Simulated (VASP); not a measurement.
# GaSb (I-4m2) in VASP: notebook

GaSb is run at these levels: PBEsol; tasks: single point.

Everything below comes from runs of VASP 6.6.1. Logs are shortened: lines on timing, memory, paths and dates and some standing lists are left out, and cuts for length are marked.

## Step 1: The cell of the first run

The structure is tetragonal, space group I-4m2 (No. 119). The conventional cell has a = 4.302 Å, b = 4.302 Å, c = 6.203 Å, α = 90.00°, β = 90.00°, γ = 90.00°. Ga (site symmetry -4m2) has 4 Sb at 2.65 Å within 3.5 Å. Sb (site symmetry -4m2) has 4 Ga at 2.65 Å within 3.5 Å.

## Step 2: Single point, PBEsol (strained cell)

File INCAR:

```
PREC = Accurate ; ENCUT = 500
EDIFF = 1E-6 ; ISMEAR = 0
SIGMA = 0.1 ; LREAL = F
LASPH = T ; NELM = 120
ALGO = Normal ; ISIF = 2
LWAVE = F ; LCHARG = F
GGA = PS ; NBANDS = 16
GGA_COMPAT = F
```

File KPOINTS:

```
regular mesh
0
Gamma
  10 10 10
```

File POSCAR:

```
GaSb
1.0
    0.0000000000      3.0423198733      3.1015054967
    3.0423198733      0.0000000000      3.1015054967
    3.0423198733      3.0423198733      0.0000000000
Ga Sb
1 1
Direct
    0.0000000000      0.0000000000      0.0000000000
    0.2500000000      0.2500000000      0.2500000000
```

Potentials or basis: VASP PAW PBE potentials, release 64 (Ga_d, Sb).

Command:

```bash
cat potpaw_PBE.64/Ga_d/POTCAR potpaw_PBE.64/Sb/POTCAR > POTCAR
mpirun -np 1 vasp_std > vasp.out
```

OUTCAR:

```text
PREC = Accurate
   ENCUT = 500
   EDIFF = 1E-6
   ISMEAR = 0
   LREAL = F
   LASPH = T
   NELM = 120
   ISIF = 2
   GGA = PS

 ion  position               nearest neighbor table
   1  0.000  0.000  0.000-   2 2.65   2 2.65   2 2.65   2 2.65
   2  0.250  0.250  0.250-   1 2.65   1 2.65   1 2.65   1 2.65

  LATTYP: Found a body centered tetragonal cell.
 ALAT       =     4.3024900259
 C/A-ratio  =     1.4417258276

  Lattice vectors:

 A1 = (  -3.0423198733,   0.0000000000,   3.1015054967)
 A2 = (   3.0423198733,   0.0000000000,   3.1015054967)
 A3 = (   0.0000000000,   3.0423198733,  -3.1015054967)

Analysis of symmetry for initial positions (statically):
=====================================================================
 Subroutine PRICEL returns:
 Original cell was already a primitive cell.

 Routine SETGRP: Setting up the symmetry group for a
 body centered tetragonal supercell.

 Subroutine GETGRP returns: Found  8 space group operations
 (whereof  8 operations were pure point group operations)
 out of a pool of 16 trial point group operations.

The static configuration has the point symmetry D_2d.

Analysis of symmetry for dynamics (positions and initial velocities):
=====================================================================
 Subroutine PRICEL returns:
 Original cell was already a primitive cell.

 Routine SETGRP: Setting up the symmetry group for a
 body centered tetragonal supercell.

 Subroutine GETGRP returns: Found  8 space group operations
 (whereof  8 operations were pure point group operations)
 out of a pool of 16 trial point group operations.

The dynamic configuration has the point symmetry D_2d.

 Subroutine INISYM returns: Found  8 space group operations
 (whereof  8 operations are pure point group operations),
 and found     1 'primitive' translations

----------------------------------------------------------------------------------------

                                     Primitive cell

  volume of cell :      57.4133

  direct lattice vectors                    reciprocal lattice vectors
     0.000000000  3.042319873  3.101505497    -0.164348267  0.164348267  0.161212031
     3.042319873  0.000000000  3.101505497     0.164348267 -0.164348267  0.161212031
     3.042319873  3.042319873  0.000000000     0.164348267  0.164348267 -0.161212031

  length of vectors
     4.344542157  4.344542157  4.302490026     0.282860434  0.282860434  0.282860434

  position of ions in fractional coordinates (direct lattice)
     0.000000000  0.000000000  0.000000000
     0.250000000  0.250000000  0.250000000

  ion indices of the primitive-cell ions
   primitive index   ion index
                 1           1
                 2           2

----------------------------------------------------------------------------------------

 KPOINTS: regular mesh

Automatic generation of k-mesh.
 Grid dimensions read from file:
 generate k-points for:   10   10   10

 Generating k-lattice:

  Cartesian coordinates                     Fractional coordinates (reciprocal lattice)
    -0.016434827  0.016434827  0.016121203     0.100000000  0.000000000  0.000000000
     0.016434827 -0.016434827  0.016121203     0.000000000  0.100000000  0.000000000
     0.016434827  0.016434827 -0.016121203    -0.000000000 -0.000000000  0.100000000

  Length of vectors
     0.028286043  0.028286043  0.028286043

  Shift w.r.t. Gamma in fractional coordinates (k-lattice)
     0.000000000  0.000000000  0.000000000

 Subroutine IBZKPT returns following result:
 ===========================================

 Found    102 irreducible k-points:

 Following reciprocal coordinates:
            Coordinates               Weight
  0.000000  0.000000  0.000000      1.000000
  0.100000  0.000000  0.000000      8.000000
  0.200000  0.000000  0.000000      8.000000
  0.300000  0.000000  0.000000      8.000000
  0.400000  0.000000  0.000000      8.000000
  0.500000  0.000000  0.000000      4.000000
[... 16 lines left out ...]
  0.300000  0.300000  0.000000      2.000000
  0.400000  0.300000  0.000000      8.000000
 [... further k-points ...]
   k-points           NKPTS =    102   k-points in BZ     NKDIM =    102   number of bands    NBANDS=     16
   number of dos      NEDOS =    301   number of ions     NIONS =      2
   total plane-waves  NPLWV =  32768
   dimension x,y,z NGX =    32 NGY =   32 NGZ =   32
   dimension x,y,z NGXF=    64 NGYF=   64 NGZF=   64
   ions per type =               1   1
   NGX,Y,Z   is equivalent  to a cutoff of  12.24, 12.24, 12.36 a.u.
   NGXF,Y,Z  is equivalent  to a cutoff of  24.49, 24.49, 24.73 a.u.
 SYSTEM =  unknown system
   PREC   = accura    normal or accurate (medium, high low for compatibility)
   ISTART =      0    job   : 0-new  1-cont  2-samecut
   ICHARG =      2    charge: 1-file 2-atom 10-const
   ISPIN  =      1    spin polarized calculation?
   LNONCOLLINEAR =      F non collinear calculations
   LSORBIT =      F    spin-orbit coupling
   LASPH  =      T    aspherical Exc in radial PAW
   ENCUT  =  500.0 eV  36.75 Ry    6.06 a.u.   7.92  7.92  7.84*2*pi/ulx,y,z
   NELM   =    120;   NELMIN=  2; NELMDL= -5     # of ELM steps
   EDIFF  = 0.1E-05   stopping-criterion for ELM
   LREAL  =      F    real-space projection
   EDIFFG = 0.1E-04   stopping-criterion for IOM
   NSW    =      0    number of steps for IOM
   IBRION =     -1    ionic relax: 0-MD 1-quasi-New 2-CG
   NFREE  =      0    steps in history (QN), initial steepest desc. (CG)
   ISIF   =      2    stress and relaxation
   ISYM   =      2    0-nonsym 1-usesym 2-fastsym
   POTIM  = 0.5000    time-step for ionic-motion
   TEBEG  =    0.0;   TEEND  =   0.0 temperature during run
   PSTRESS=    0.0 pullay stress
   NELECT =      18.0000    total number of electrons
   NUPDOWN=      -1.0000    fix difference up-down
   EMIN   =  10.00;   EMAX   =-10.00  energy-range for DOS
   EFERMI =   0.00;   METHOD = LEGACY
   ISMEAR =     0;   SIGMA  =   0.10  broadening in eV -4-tet -1-fermi 0-gaus
   EFERMI_NEDOS =   21; number of points for ismear=-14 and -15
   IALGO  =     38    algorithm
   IMIX   =      4    mixing-type and parameters
     AMIX     =   0.40;   BMIX     =  1.00
     AMIX_MAG =   1.60;   BMIX_MAG =  1.00
  volume/ion in A,a.u.               =      28.71       193.72
  Fermi-wavevector in a.u.,A,eV,Ry     =   1.112145  2.101650 16.828602  1.236867
  Thomas-Fermi vector in A             =   2.248716
   LORBIT       =      0    0 simple, 1 ext, 2 COOP (PROOUT), +10 PAW based schemes
   GGA     = PS    functional components
   LHFCALC =     F    Hartree Fock is set to
   AEXX    =    0.0000 exact exchange contribution
   IVDW    =     0    specifies the selected vdW correction
   LEPSILON=     F    determine dielectric tensor
   LRPA    =     F    only Hartree local field effects (RPA)
 non-spin polarized calculation
 Gauss-broadening in eV      SIGMA  =   0.10
  energy-cutoff  :      500.00
  volume of cell :       57.41
 maximum number of plane-waves:      1471
   NGX = 15   NGY = 15   NGZ = 15

 number of electron      17.9999989 magnetization

 Free energy of the ion-electron system (eV)
  ---------------------------------------------------
  ext. energy  EPLUGINS =         0.00000000
  ---------------------------------------------------
  free energy    TOTEN  =        -8.15136308 eV

  energy without entropy =       -8.15119506  energy(sigma->0) =       -8.15127907

 E-fermi :   4.7565     XC(G=0):  -9.2547

 val. band max:        4.7393330893   @ k =   0.0000   0.0000   0.0000
 cond. band min:       5.0375002065   @ k =   0.5000   0.0000   0.0000
 fundamental gap:      0.2981671171
 Fermi energy:         4.7565217292

 k-point     1 :       0.0000    0.0000    0.0000
  band No.  band energies     occupation
      1     -10.2914      2.00000
      2     -10.2889      2.00000
      3     -10.2889      2.00000
      4     -10.2409      2.00000
      5     -10.2389      2.00000
      6      -6.7818      2.00000
[... 8 lines left out ...]
     15      13.1246      0.00000
     16      13.4578      0.00000

 k-point     2 :       0.1000    0.0000    0.0000
  band No.  band energies     occupation
      1     -10.2928      2.00000
      2     -10.2890      2.00000
      3     -10.2877      2.00000
      4     -10.2411      2.00000
      5     -10.2389      2.00000
      6      -6.6790      2.00000
[... 8 lines left out ...]
     15      12.4915      0.00000
     16      12.7482      0.00000

 k-point     3 :       0.2000    0.0000    0.0000
  band No.  band energies     occupation
      1     -10.2996      2.00000
      2     -10.2863      2.00000
      3     -10.2847      2.00000
      4     -10.2414      2.00000
      5     -10.2391      2.00000
      6      -6.3801      2.00000
[... 8 lines left out ...]
     15      12.1397      0.00000
     16      12.2654      0.00000

 k-point     4 :       0.3000    0.0000    0.0000
  band No.  band energies     occupation
      1     -10.3083      2.00000
      2     -10.2830      2.00000
      3     -10.2814      2.00000
      4     -10.2415      2.00000
      5     -10.2389      2.00000
      6      -5.9221      2.00000
[... 8 lines left out ...]
     15      12.5035      0.00000
     16      12.5065      0.00000
[... 324 lines left out ...]
 k-point    22 :      -0.2000    0.2000    0.0000
  band No.  band energies     occupation
      1     -10.3116      2.00000
      2     -10.2801      2.00000
      3     -10.2801      2.00000
      4     -10.2431      2.00000
      5     -10.2385      2.00000
      6      -5.7517      2.00000
[... 8 lines left out ...]
     15      13.3614      0.00000
     16      13.9854      0.00000

 k-point    23 :       0.3000    0.3000    0.0000
  band No.  band energies     occupation
      1     -10.3212      2.00000
      2     -10.2731      2.00000
      3     -10.2731      2.00000
      4     -10.2455      2.00000
      5     -10.2385      2.00000
      6      -5.6255      2.00000
[... 8 lines left out ...]
     15      14.4730      0.00000
     16      14.5793      0.00000

 k-point    24 :       0.4000    0.3000    0.0000
  band No.  band energies     occupation
      1     -10.3261      2.00000
      2     -10.2707      2.00000
      3     -10.2701      2.00000
      4     -10.2466      2.00000
      5     -10.2382      2.00000
      6      -5.2046      2.00000
[... 8 lines left out ...]
     15      14.9423      0.00000
     16      15.0827      0.00000

 [... further k-points ...]
[... 5 lines left out ...]
  --------------------------------------------------------------------------------------
  -------------------------------------------------------------------------------------
  Total        0.0257065      0.0257065     -0.2870610      0.0000000     -0.0000000     -0.0000000
  in kB        0.7173655      0.7173655     -8.0107366      0.0000000     -0.0000000     -0.0000000
  external PRESSURE =      -2.1920019 kB  Pullay stress =       0.0000000 kB

 VOLUME and BASIS-vectors are now :
 -----------------------------------------------------------------------------
  energy-cutoff  :      500.00
  volume of cell :       57.41
      direct lattice vectors                 reciprocal lattice vectors
     0.000000000  3.042319873  3.101505497    -0.164348267  0.164348267  0.161212031
     3.042319873  0.000000000  3.101505497     0.164348267 -0.164348267  0.161212031
     3.042319873  3.042319873  0.000000000     0.164348267  0.164348267 -0.161212031

 POSITION                                       TOTAL-FORCE (eV/Angst)
 -----------------------------------------------------------------------------------
      0.00000      0.00000      0.00000        -0.000000     -0.000000      0.000000
      1.52116      1.52116      1.55075         0.000000      0.000000     -0.000000
 -----------------------------------------------------------------------------------
    total drift:                                0.000000      0.000000      0.000000

  FREE ENERGIE OF THE ION-ELECTRON SYSTEM (eV)
  ---------------------------------------------------
  free  energy   TOTEN  =        -8.1513630806 eV

  energy  without entropy=       -8.1511950627  energy(sigma->0) =       -8.15127907
```

It used 46 s of CPU time on 1 thread of Intel Xeon 8481C, on a shared host.

Results:

```yaml
Free_energy: -8.1514 eV
Pressure: -0.2 GPa
Band_gap_on_the_k_mesh: zero (filled and empty bands touch)
```

Levels at points of the mesh, in eV from the Fermi level:
```csv
k point,band 5,band 6,band 7,band 8,band 9,band 10,band 11,band 12,band 13,band 14
"(0.00, 0.00, 0.00)",-15.00,-11.54,-0.13,-0.09,-0.02,-0.02,2.69,2.69,2.74,5.57
"(0.50, 0.00, 0.00)",-14.99,-9.91,-6.44,-1.28,-1.13,0.28,3.61,3.72,6.27,9.15
"(0.50, 0.50, 0.00)",-14.99,-9.14,-6.93,-2.55,-2.55,0.89,1.19,8.58,8.58,9.85
"(0.50, 0.00, 0.50)",-14.99,-9.07,-6.84,-2.68,-2.66,0.74,1.07,8.57,8.59,9.89
```

Caveat: the cell differs from its parent crystal (strained cell); semilocal functionals underestimate gaps, and a narrow one can read as zero; the PAW data sets were made with another functional, which shifts forces and pressure a little; spin-orbit coupling is left out, which moves the levels of the heavy elements.

## Step 3: Single point, PBEsol (strained cell)

File INCAR:

```
SYSTEM = GaSb
PREC     = Accurate       ! precision mode
ENCUT    = 500            ! plane-wave cutoff, eV
EDIFF    = 1E-6           ! SCF threshold, eV
ISMEAR   = 0              ! smearing method
SIGMA    = 0.1            ! smearing width, eV
LREAL    = .False.        ! projectors in reciprocal space
LASPH    = .True.         ! aspherical terms in the spheres
NELM     = 120            ! most SCF steps
ALGO     = Normal         ! electronic algorithm
ISIF     = 2              ! what is computed and relaxed
LWAVE    = .False.        ! write WAVECAR
LCHARG   = .True.         ! write CHGCAR
GGA      = PS             ! functional
LELF     = .True.         ! ELF
LVHAR    = .True.       
NBANDS   = 16             ! bands
GGA_COMPAT= .False.
```

File KPOINTS:

```
regular mesh
0
Gamma
  10 10 10
  0 0 0
```

File POSCAR:

```
GaSb
1.0
    0.0000000000      3.0417569845      3.1015054967
    3.0417569845      0.0000000000      3.1015054967
    3.0417569845      3.0417569845      0.0000000000
Ga Sb
1 1
Direct
    0.0000000000      0.0000000000      0.0000000000
    0.2500000000      0.2500000000      0.2500000000
```

Potentials or basis: VASP PAW PBE potentials, release 64 (Ga_d, Sb).

Command:

```bash
cat potpaw_PBE.64/Ga_d/POTCAR potpaw_PBE.64/Sb/POTCAR > POTCAR
mpirun -np 1 vasp_std > vasp.out
```

It used 41 s of CPU time on 1 thread of Intel Xeon 8481C, on a shared host.

It converged, with:

- Free energy: -8.1514 eV
- Pressure: -0.2 GPa
- Band gap on the k mesh: zero (filled and empty bands touch)

Stress tensor (GPa, compression positive):
```
 0.09  0.00  0.00
 0.00  0.09  0.00
 0.00  0.00 -0.79
```

Levels at points of the mesh, in eV from the Fermi level:
```
           k point  band 7  band 8  band 9  band 10  band 11  band 12
(0.00, 0.00, 0.00)   -0.13   -0.09   -0.02    -0.02     2.69     2.69
(0.50, 0.00, 0.00)   -6.44   -1.28   -1.13     0.28     3.61     3.72
(0.50, 0.50, 0.00)   -6.93   -2.56   -2.56     0.89     1.19     8.58
(0.50, 0.00, 0.50)   -6.85   -2.68   -2.66     0.74     1.07     8.57
```

Caveat: the cell differs from its parent crystal (strained cell); semilocal functionals underestimate gaps, and a narrow one can read as zero; the PAW data sets were made with another functional, which shifts forces and pressure a little; spin-orbit coupling is left out, which moves the levels of the heavy elements.

The gap in the log of VASP goes by the Fermi energy; the results here count the filled bands.